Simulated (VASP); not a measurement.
**Zn8GaSi7P15 (a cell with a defect): single point with PBEsol**

The system is Zn8GaSi7P15 (a cell with a defect).

```xyz
31
Lattice="10.7046 -0.0001 0.0000 0.0000 5.3523 0.0000 0.0000 0.0000 10.4452" Properties=species:S:1:pos:R:3 pbc="T T T"
Zn    0.0628    0.0208    0.0278
Zn    5.3242    5.3451   10.4075
Zn   10.6318    2.7369    2.5315
Zn    5.3474    2.6387    2.5985
Zn    2.6845    0.0222    7.8152
Zn    8.0524    0.0234    7.7963
Zn    2.6992    2.6476    5.1460
Zn    8.0441    2.6908    5.2173
Si    0.0664    0.0304    5.1777
Si    5.2592    5.3194    5.2642
Si    2.6396    5.3237    2.6071
Si    8.0173    5.3358    2.6180
Si    2.6689    2.6837    0.0162
Si    8.0907    2.6452   10.3849
Si    0.0138    2.6327    7.7267
P     1.4321    1.3183    1.2633
P     6.7723    1.3200    1.2712
P     1.2184    1.3086    6.4781
P     3.9927    3.9758    1.2447
P     9.3219    4.0319    1.3092
P     3.9711    1.2466    3.9905
P     9.3449    1.3060    3.8775
P     1.3096    4.1937    3.9482
P     6.6594    4.1307    3.8396
P     1.3665    3.9535    9.1116
P     6.6579    3.9984    9.1070
P     4.0463    4.0323    6.4966
P     9.4898    4.0708    6.5523
P     4.0079    1.5088    9.1184
P     9.3316    1.4058    9.1078
Ga    5.3602    2.7082    7.8393
```

```
Program             : VASP 6.6.1
Task                : single point
Functional          : PBEsol
Potentials or basis : VASP PAW PBE potentials, release 64 (Zn, Si, P, Ga_d)
Cutoff              : 400 eV
k mesh              : 1 × 1 × 1, shifted
Occupations         : fermi-dirac, width 0.05 eV
Spin                : collinear spin
```

* Largest force: 2.264 eV/Å
* Net moment: 0.00 μB per cell
* Valence electrons inside the program's atomic spheres: Zn 10.88, 10.87, 10.85, 10.86, 10.79, 10.72 (each value once); Si 1.64, 1.58, 1.61, 1.59 (each value once); P 2.52, 2.48, 2.54, 2.50, 2.51, 2.55, 2.49 (each value once); Ga 11.73

Forces on the atoms (eV/Å):
```
Zn  -0.526 -0.336 -0.555
Zn  -0.274  0.415  0.003
Zn   0.909 -0.535  0.564
Zn  -0.265 -0.283  0.016
Zn  -0.054  0.211  0.348
Zn   0.140 -0.397  0.591
Zn  -0.959  0.532  0.229
Zn   0.415  0.645 -0.471
Si  -2.086  0.354  0.109
Si   0.652 -0.224 -1.123
Si   0.846  0.040 -0.594
Si   0.571  0.471 -0.585
Si  -0.027  0.243 -0.438
Si  -0.886  1.221  0.622
Si  -0.152  0.657  1.531
P   -0.219  0.531  0.790
P    0.077  0.175 -0.175
P    1.286  0.503  0.330
P   -0.510  0.519  0.949
P   -0.623  0.294 -0.770
P    0.704  0.058 -0.888
P    0.065 -0.459  0.580
P    0.734 -1.939 -0.909
P   -0.619 -0.533  1.538
P   -0.471 -0.469 -0.216
P    1.350  0.059  0.189
P    0.088 -0.176 -0.039
P   -0.428 -0.100 -0.784
P   -0.459 -1.683  0.294
P    0.889 -0.200 -0.758
Ga  -0.167  0.405 -0.377
```

Levels at points of the mesh, in eV from the Fermi level:
Spin up:
| k point | band 102 | band 103 | band 104 | band 105 | band 106 | band 107 | band 108 | band 109 |
| --- | --- | --- | --- | --- | --- | --- | --- | --- |
| (0.25, 0.25, 0.25) | -0.39 | -0.24 | -0.11 | -0.04 | 0.12 | 1.38 | 2.07 | 2.26 |
Spin down:
```
           k point  band 102  band 103  band 104  band 105  band 106  band 107  band 108  band 109
(0.25, 0.25, 0.25)     -0.39     -0.24     -0.11     -0.04      0.12      1.38      2.07      2.26
```

It took 11 min on 1 thread of Intel(R) Xeon(R) Platinum 8375C CPU @ 2.90GHz (Ice Lake), with other jobs on the host, peak memory 0.73 GiB.

Caveat: the k points lie up to 0.59 Å⁻¹ apart; the cell carries a net charge on a neutralising background, which shifts energy and pressure; the cell is charged against a uniform background, so pressure and absolute levels hang on convention; the PAW data sets were made with another functional, which shifts forces and pressure a little.
